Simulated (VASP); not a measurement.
# ThS (P6_3mc) in VASP: single point with LDA

Aim: the single point of ThS with LDA.

Program: VASP 6.6.1. These are calculated values, not measurements. Logs are shortened: lines on timing, memory, paths and dates and some standing lists are left out, and cuts for length are marked.

## Step 1: The cell of the first run

It takes space group P6_3mc (No. 186, hexagonal). Conventional cell: a = 4.679 Å, b = 4.679 Å, c = 7.663 Å, α = 90.00°, β = 90.00°, γ = 120.00°. Within 3.8 Å of Th (site symmetry 3m) lie 4 S at 2.87 Å. S (site symmetry 3m) has 4 Th at 2.87 Å within 3.8 Å.

## Step 2: Single point, LDA

INCAR

```
  PREC = Accurate
  ENCUT = 520
  EDIFF = 1E-6
  ISMEAR = 0
  SIGMA = 0.05
  LREAL = F
  LASPH = T
  NELM = 100
  ALGO = Normal
  ISIF = 2
  LWAVE = F
  LCHARG = T
  LELF = T
  LVHAR = T
  NBANDS = 26
```

KPOINTS

```
regular mesh
0
Gamma
  6 6 4
```

POSCAR

```
ThS
1.0
    4.6787695752      0.0000000000      0.0000000000
   -2.3393847876      4.0519333106      0.0000000000
    0.0000000000      0.0000000000      7.6627443114
Th S
2 2
Direct
    0.6666666667      0.3333333333      0.0000000000
    0.3333333333      0.6666666667      0.5000000000
    0.6666666667      0.3333333333      0.6252000000
    0.3333333333      0.6666666667      0.1252000000
```

Potentials or basis: VASP PAW LDA potentials, release 64 (Th, S).

Run with:

```
> cat potpaw_LDA.64/Th/POTCAR potpaw_LDA.64/S/POTCAR > POTCAR
> mpirun -np 1 vasp_std > vasp.out
```

OUTCAR:

```text
PREC = Accurate
   ENCUT = 520
   EDIFF = 1E-6
   ISMEAR = 0
   LREAL = F
   LASPH = T
   NELM = 100
   ISIF = 2

 ion  position               nearest neighbor table
   1  0.667  0.333  0.000-   4 2.87   4 2.87   4 2.87   3 2.87
   2  0.333  0.667  0.500-   3 2.87   3 2.87   3 2.87   4 2.87
   3  0.667  0.333  0.625-   2 2.87   2 2.87   2 2.87   1 2.87
   4  0.333  0.667  0.125-   1 2.87   1 2.87   1 2.87   2 2.87

  LATTYP: Found a hexagonal cell.
 ALAT       =     4.6787695752
 C/A-ratio  =     1.6377691161

  Lattice vectors:

 A1 = (   4.6787695752,   0.0000000000,   0.0000000000)
 A2 = (  -2.3393847876,   4.0519333106,   0.0000000000)
 A3 = (   0.0000000000,   0.0000000000,   7.6627443114)

Analysis of symmetry for initial positions (statically):
=====================================================================
 Subroutine PRICEL returns:
 Original cell was already a primitive cell.

 Routine SETGRP: Setting up the symmetry group for a
 hexagonal supercell.

 Subroutine GETGRP returns: Found 12 space group operations
 (whereof  6 operations were pure point group operations)
 out of a pool of 24 trial point group operations.

The static configuration has the point symmetry C_3v.
 The point group associated with its full space group is C_6v.

Analysis of symmetry for dynamics (positions and initial velocities):
=====================================================================
 Subroutine PRICEL returns:
 Original cell was already a primitive cell.

 Routine SETGRP: Setting up the symmetry group for a
 hexagonal supercell.

 Subroutine GETGRP returns: Found 12 space group operations
 (whereof  6 operations were pure point group operations)
 out of a pool of 24 trial point group operations.

The dynamic configuration has the point symmetry C_3v.
 The point group associated with its full space group is C_6v.

 Subroutine INISYM returns: Found 12 space group operations
 (whereof  6 operations are pure point group operations),
 and found     1 'primitive' translations

----------------------------------------------------------------------------------------

                                     Primitive cell

  volume of cell :     145.2708

  direct lattice vectors                    reciprocal lattice vectors
     4.678769575  0.000000000  0.000000000     0.213731406  0.123397885  0.000000000
    -2.339384788  4.051933311  0.000000000     0.000000000  0.246795770  0.000000000
     0.000000000  0.000000000  7.662744311     0.000000000  0.000000000  0.130501549

  length of vectors
     4.678769575  4.678769575  7.662744311     0.246795770  0.246795770  0.130501549

  position of ions in fractional coordinates (direct lattice)
     0.666666667  0.333333333  0.000000000
     0.333333333  0.666666667  0.500000000
     0.666666667  0.333333333  0.625200000
     0.333333333  0.666666667  0.125200000

  ion indices of the primitive-cell ions
   primitive index   ion index
                 1           1
                 2           2
                 3           3
                 4           4

----------------------------------------------------------------------------------------

 KPOINTS: regular mesh

Automatic generation of k-mesh.
 Grid dimensions read from file:
 generate k-points for:    6    6    4

 Generating k-lattice:

  Cartesian coordinates                     Fractional coordinates (reciprocal lattice)
     0.035621901  0.020566314  0.000000000     0.166666667  0.000000000  0.000000000
     0.000000000  0.041132628  0.000000000     0.000000000  0.166666667  0.000000000
     0.000000000  0.000000000  0.032625387     0.000000000  0.000000000  0.250000000

  Length of vectors
     0.041132628  0.041132628  0.032625387

  Shift w.r.t. Gamma in fractional coordinates (k-lattice)
     0.000000000  0.000000000  0.000000000

 Subroutine IBZKPT returns following result:
 ===========================================

 Found     21 irreducible k-points:

 Following reciprocal coordinates:
            Coordinates               Weight
  0.000000  0.000000  0.000000      1.000000
  0.166667  0.000000  0.000000      6.000000
  0.333333  0.000000  0.000000      6.000000
  0.500000  0.000000  0.000000      3.000000
  0.166667  0.166667  0.000000      6.000000
  0.333333  0.166667  0.000000     12.000000
[... 13 lines left out ...]
  0.333333  0.166667  0.500000     12.000000
  0.333333  0.333333  0.500000      2.000000
   k-points           NKPTS =     21   k-points in BZ     NKDIM =     21   number of bands    NBANDS=     26
   number of dos      NEDOS =    301   number of ions     NIONS =      4
   total plane-waves  NPLWV =  77760
   dimension x,y,z NGX =    36 NGY =   36 NGZ =   60
   dimension x,y,z NGXF=    72 NGYF=   72 NGZF=  120
   ions per type =               2   2
   NGX,Y,Z   is equivalent  to a cutoff of  12.79, 12.79, 13.02 a.u.
   NGXF,Y,Z  is equivalent  to a cutoff of  25.58, 25.58, 26.03 a.u.
 SYSTEM =  unknown system
   PREC   = accura    normal or accurate (medium, high low for compatibility)
   ISTART =      0    job   : 0-new  1-cont  2-samecut
   ICHARG =      2    charge: 1-file 2-atom 10-const
   ISPIN  =      1    spin polarized calculation?
   LNONCOLLINEAR =      F non collinear calculations
   LSORBIT =      F    spin-orbit coupling
   LASPH  =      T    aspherical Exc in radial PAW
   ENCUT  =  520.0 eV  38.22 Ry    6.18 a.u.   8.70  8.70 14.25*2*pi/ulx,y,z
   NELM   =    100;   NELMIN=  2; NELMDL= -5     # of ELM steps
   EDIFF  = 0.1E-05   stopping-criterion for ELM
   LREAL  =      F    real-space projection
   EDIFFG = 0.1E-04   stopping-criterion for IOM
   NSW    =      0    number of steps for IOM
   IBRION =     -1    ionic relax: 0-MD 1-quasi-New 2-CG
   NFREE  =      0    steps in history (QN), initial steepest desc. (CG)
   ISIF   =      2    stress and relaxation
   ISYM   =      2    0-nonsym 1-usesym 2-fastsym
   POTIM  = 0.5000    time-step for ionic-motion
   TEBEG  =    0.0;   TEEND  =   0.0 temperature during run
   PSTRESS=    0.0 pullay stress
   NELECT =      36.0000    total number of electrons
   NUPDOWN=      -1.0000    fix difference up-down
   EMIN   =  10.00;   EMAX   =-10.00  energy-range for DOS
[... 5 lines left out ...]
     AMIX     =   0.40;   BMIX     =  1.00
     AMIX_MAG =   1.60;   BMIX_MAG =  1.00
  volume/ion in A,a.u.               =      36.32       245.08
  Fermi-wavevector in a.u.,A,eV,Ry     =   1.028291  1.943189 14.386574  1.057383
  Thomas-Fermi vector in A             =   2.162280
   LORBIT       =      0    0 simple, 1 ext, 2 COOP (PROOUT), +10 PAW based schemes
   GGA     = CA    functional components
   LHFCALC =     F    Hartree Fock is set to
   AEXX    =    0.0000 exact exchange contribution
   IVDW    =     0    specifies the selected vdW correction
   LEPSILON=     F    determine dielectric tensor
   LRPA    =     F    only Hartree local field effects (RPA)
 non-spin polarized calculation
 Gauss-broadening in eV      SIGMA  =   0.05
  energy-cutoff  :      520.00
  volume of cell :      145.27
 maximum number of plane-waves:      3935
 NGX is ok and might be reduce to    36
   NGX = 17   NGY = 17   NGZ = 29

 number of electron      35.9999994 magnetization

 Free energy of the ion-electron system (eV)
  ---------------------------------------------------
  ext. energy  EPLUGINS =         0.00000000
  ---------------------------------------------------
  free energy    TOTEN  =       -29.05846428 eV

  energy without entropy =      -29.04753161  energy(sigma->0) =      -29.05299795

 E-fermi :   4.5209     XC(G=0):  -9.0263

 val. band max:        4.5005658149   @ k =   0.3333   0.3333   0.2500
 cond. band min:       4.5271164301   @ k =   0.3333   0.0000   0.2500
 fundamental gap:      0.0265506153
 Fermi energy:         4.5209238993

 k-point     1 :       0.0000    0.0000    0.0000
  band No.  band energies     occupation
      1     -36.0134      2.00000
      2     -36.0063      2.00000
      3     -14.2823      2.00000
      4     -13.9253      2.00000
      5     -13.9253      2.00000
      6     -13.8831      2.00000
[... 18 lines left out ...]
     25       5.5500      0.00000
     26       5.5500      0.00000

 k-point     2 :       0.1667    0.0000    0.0000
  band No.  band energies     occupation
      1     -36.0118      2.00000
      2     -36.0055      2.00000
      3     -14.2716      2.00000
      4     -13.9873      2.00000
      5     -13.9758      2.00000
      6     -13.9413      2.00000
[... 18 lines left out ...]
     25       5.5520      0.00000
     26       5.5537      0.00000

 k-point     3 :       0.3333    0.0000    0.0000
  band No.  band energies     occupation
      1     -36.0083      2.00000
      2     -36.0042      2.00000
      3     -14.2844      2.00000
      4     -14.1590      2.00000
      5     -14.0455      2.00000
      6     -13.9722      2.00000
[... 18 lines left out ...]
     25       5.6046      0.00000
     26       5.6814      0.00000

 k-point     4 :       0.5000    0.0000    0.0000
  band No.  band energies     occupation
      1     -36.0062      2.00000
      2     -36.0038      2.00000
      3     -14.3146      2.00000
      4     -14.2446      2.00000
      5     -14.0341      2.00000
      6     -13.9872      2.00000
[... 18 lines left out ...]
     25       5.5389      0.00000
     26       5.6593      0.00000
[... 409 lines left out ...]
      1     -36.0068      2.00000
      2     -36.0068      2.00000
      3     -14.2087      2.00000
      4     -14.2087      2.00000
      5     -13.9586      2.00000
      6     -13.9586      2.00000
[... 18 lines left out ...]
     25       5.6694      0.00000
     26       5.7146      0.00000

 k-point    20 :       0.3333    0.1667    0.5000
  band No.  band energies     occupation
      1     -36.0050      2.00000
      2     -36.0050      2.00000
      3     -14.2924      2.00000
      4     -14.2924      2.00000
      5     -13.9921      2.00000
      6     -13.9921      2.00000
[... 18 lines left out ...]
     25       5.6411      0.00000
     26       5.6412      0.00000

 k-point    21 :       0.3333    0.3333    0.5000
  band No.  band energies     occupation
      1     -36.0044      2.00000
      2     -36.0044      2.00000
      3     -14.2999      2.00000
      4     -14.2999      2.00000
      5     -14.0301      2.00000
      6     -14.0301      2.00000
[... 18 lines left out ...]
     25       5.6220      0.00000
     26       5.6221      0.00000

------------------------ aborting loop because EDIFF is reached ----------------------------------------

  FORCE on cell =-STRESS in cart. coord.  units (eV):
  Direction    XX          YY          ZZ          XY          YZ          ZX
  --------------------------------------------------------------------------------------
  -------------------------------------------------------------------------------------
  Total       -9.0244978     -9.0244978     -8.9601048      0.0000000      0.0000000      0.0000000
  in kB      -99.5303071    -99.5303071    -98.8201230      0.0000000      0.0000000      0.0000000
  external PRESSURE =     -99.2935791 kB  Pullay stress =       0.0000000 kB

 VOLUME and BASIS-vectors are now :
 -----------------------------------------------------------------------------
  energy-cutoff  :      520.00
  volume of cell :      145.27
      direct lattice vectors                 reciprocal lattice vectors
     4.678769575  0.000000000  0.000000000     0.213731406  0.123397885  0.000000000
    -2.339384788  4.051933311  0.000000000     0.000000000  0.246795770  0.000000000
     0.000000000  0.000000000  7.662744311     0.000000000  0.000000000  0.130501549

 POSITION                                       TOTAL-FORCE (eV/Angst)
 -----------------------------------------------------------------------------------
      2.33938      1.35064      0.00000        -0.000000      0.000000     -0.301771
     -0.00000      2.70129      3.83137         0.000000      0.000000     -0.301771
      2.33938      1.35064      4.79075         0.000000      0.000000      0.301771
     -0.00000      2.70129      0.95938        -0.000000      0.000000      0.301771
 -----------------------------------------------------------------------------------
    total drift:                                0.000000     -0.000000      0.000040

  FREE ENERGIE OF THE ION-ELECTRON SYSTEM (eV)
  ---------------------------------------------------
  free  energy   TOTEN  =       -29.0584642827 eV

  energy  without entropy=      -29.0475316113  energy(sigma->0) =      -29.05299795
```

It took 1.8 min on 1 thread of AMD EPYC 7R43 (Zen 3), shared host; peak memory 0.22 GiB.

Results:

```yaml
Free_energy: -29.0585 eV
Pressure: -9.9 GPa
Largest_force: 0.302 eV/Å
Band_gap_on_the_k_mesh: zero (bands 18 and 19 overlap by 0.54 eV)
```

Forces on the atoms (eV/Å):
```
Th   0.000  0.000 -0.302
Th   0.000  0.000 -0.302
S    0.000  0.000  0.302
S    0.000  0.000  0.302
```

Levels at points of the mesh, in eV from the Fermi level:
```
           k point  band 16  band 17  band 18  band 19  band 20  band 21
(0.00, 0.00, 0.00)    -4.33    -1.32     0.20     0.20     0.21     0.56
(0.50, 0.00, 0.00)    -3.69    -0.47    -0.39     0.14     0.29     0.58
(0.00, 0.00, 0.50)    -4.52    -0.33    -0.33     0.63     0.63     0.63
(0.50, 0.00, 0.50)    -3.97    -0.03    -0.03     0.34     0.34     0.72
```

Caveat: the cell stands under tension; spin-orbit coupling is left out, which moves the levels of the heavy elements.

The gap in the log of VASP goes by the Fermi energy; the results here count the filled bands.